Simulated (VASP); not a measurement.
A run of VASP 6.6.1 is set up as follows.

INCAR

```
SYSTEM = HgTe
ALGO = Normal
EDIFF = 1E-8
ENCUT = 520
GGA = PE
IBRION = 8
ISIF = 2
ISMEAR = -1
LASPH = .True.
LCHARG = .False.
LREAL = .False.
LWAVE = .False.
NBANDS = 16
NELM = 80
NSW = 1
PREC = Accurate
SIGMA = 0.15
```

KPOINTS

```
k-points
0
Gamma
  12 12 12
  0 0 0
```

The input POSCAR:

```
HgTe
1.0
    0.0000000000      3.3264647587      3.3264647587
    3.3264647587      0.0000000000      3.3264647587
    3.3264647587      3.3264647587      0.0000000000
Hg Te
1 1
Direct
    0.0000000000      0.0000000000      0.0000000000
    0.7500000000      0.7500000000      0.7500000000
```

Potentials or basis: VASP PAW PBE potentials, release 64 (Hg, Te).

Launch:

```console
$ cat potpaw_PBE.64/Hg/POTCAR potpaw_PBE.64/Te/POTCAR > POTCAR
$ mpirun -np 1 vasp_std > vasp.out
```

Problem. What does it give for the highest phonon frequency at Γ, LO-TO splitting left out?

Solution. 97 cm⁻¹.

Phonon frequencies in cm⁻¹ (negative: imaginary):
```
              q point     frequencies
(0.000, 0.000, 0.000)  0 0 0 97 97 97
```

Time and hardware: the PBE phonon run behind this took 5.8 min (wall time) on one MPI rank of Intel Xeon 6975P-C (Granite Rapids). The host was shared with other jobs.
